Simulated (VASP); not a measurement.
A run of VASP 6.6.1:

INCAR

```
SYSTEM = ZrO2
PREC     = Accurate       ! precision mode
ENCUT    = 600            ! plane-wave cutoff, eV
EDIFF    = 1E-6           ! SCF threshold, eV
ISMEAR   = -1             ! smearing method
SIGMA    = 0.05           ! smearing width, eV
LREAL    = .False.        ! projectors in reciprocal space
LASPH    = .True.         ! aspherical terms in the spheres
NELM     = 120            ! most SCF steps
ALGO     = Normal         ! electronic algorithm
ISIF     = 2              ! what is computed and relaxed
LWAVE    = .False.        ! write WAVECAR
LCHARG   = .False.        ! write CHGCAR
GGA      = PE             ! functional
NBANDS   = 60             ! bands
GGA_COMPAT= .False.
```

Contents of KPOINTS:

```
Automatic mesh
0
Gamma
  4 4 4
  0 0 0
```

The input POSCAR:

```
ZrO2
1.0
    5.3237162226      0.0000000000      0.0000000000
    0.0000000000      5.0980857784      0.0000000000
    0.0000000000      0.0000000000      5.1279528767
Zr O
4 8
Direct
    0.5306023690      0.7342006910      0.2500897372
    0.4693976310      0.2657993090      0.7500897372
    0.0306023690      0.2657993090      0.2500897372
    0.9693976310      0.7342006910      0.7500897372
    0.7260000597      0.4653996369      0.4985155404
    0.2739999403      0.5346003631     -0.0014844596
    0.2260000597      0.5346003631      0.4985155404
    0.7739999403      0.4653996369     -0.0014844596
    0.8644396611      0.9349724919      0.3953947224
    0.1355603389      0.0650275081      0.8953947224
    0.3644396611      0.0650275081      0.3953947224
    0.6355603389      0.9349724919      0.8953947224
```

Potentials or basis: VASP PAW PBE potentials, release 64 (Zr_sv, O).

Run with:

```console
$ cat potpaw_PBE.64/Zr_sv/POTCAR potpaw_PBE.64/O/POTCAR > POTCAR
$ mpirun -np 1 vasp_std > vasp.out
```

Hardware: 1 thread of Oxide Virtual Turin-like Processor, on a shared host.

Problem. Estimate the wall time of this run.

Solution. Run time: 6.2 min on 1 thread of Oxide Virtual Turin-like Processor (shared host), peak memory 0.35 GiB. Counts: scf iterations 16, k points 27.
